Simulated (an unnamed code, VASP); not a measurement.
## Two plane-wave programs on AlN

```
Al N
1.0
    -1.63784    2.83682    0.00000
     0.00000    0.00000    4.10063
     4.91352    2.83682    0.00000
Al N
4 4
Direct
  0.56185 0.75000 0.06110
  0.00000 0.75000 0.66667
  0.00000 0.25000 0.33333
  0.50000 0.25000 0.83333
  0.50000 0.25000 0.16667
  0.00000 0.25000 0.66667
  0.00000 0.75000 0.33333
  0.50000 0.75000 0.83333
```

Alike in both runs: task single point; functional LDA; k mesh 8 × 6 × 4; occupations gaussian, width 0.05 eV; no spin polarisation.

|  | VASP | unnamed code |
| --- | --- | --- |
| version | VASP 6.6.1 | unnamed code |
| potentials or method | VASP PAW LDA potentials, release 64 (Al, N), cutoff 520 eV | scalar-relativistic, plane waves, PAW |
| valence electrons in the cell | 32 | 32 |

|  | VASP | unnamed code | unnamed code less VASP |
| --- | --- | --- | --- |
| gap on the k mesh at the Fermi level (eV) | 1.43 | 1.41 | -0.012 |
| least direct gap on the mesh (eV) | 1.49 | 1.48 | -0.013 |
| rms of the force components (eV/Å) | 11.229 | 11.394 | +0.1652 |

LDA's correlation is that of Perdew and Zunger in VASP and of Perdew and Wang (1992) in the unnamed code. Atom by atom the forces differ by 0.168 eV/Å (rms over components).

Time and hardware:

|  | VASP | unnamed code |
| --- | --- | --- |
| wall time | not given | 12 s |
| run on | 1 core | 2 threads |
| processor | AMD EPYC 9R45 (Zen 5) | Arm Neoverse N1 |
| launch command | `mpirun -np 1 vasp_std > vasp.out` | `dft run input.yaml --threads 2 --pin off --max-ram 4096MiB --backend cpu --events-out ev --progress --plain --runs-dir out` |

Each time is that of a single run on a host shared with other jobs, which can slow it. A time includes anything else that the run computed. The unnamed code was a development build.
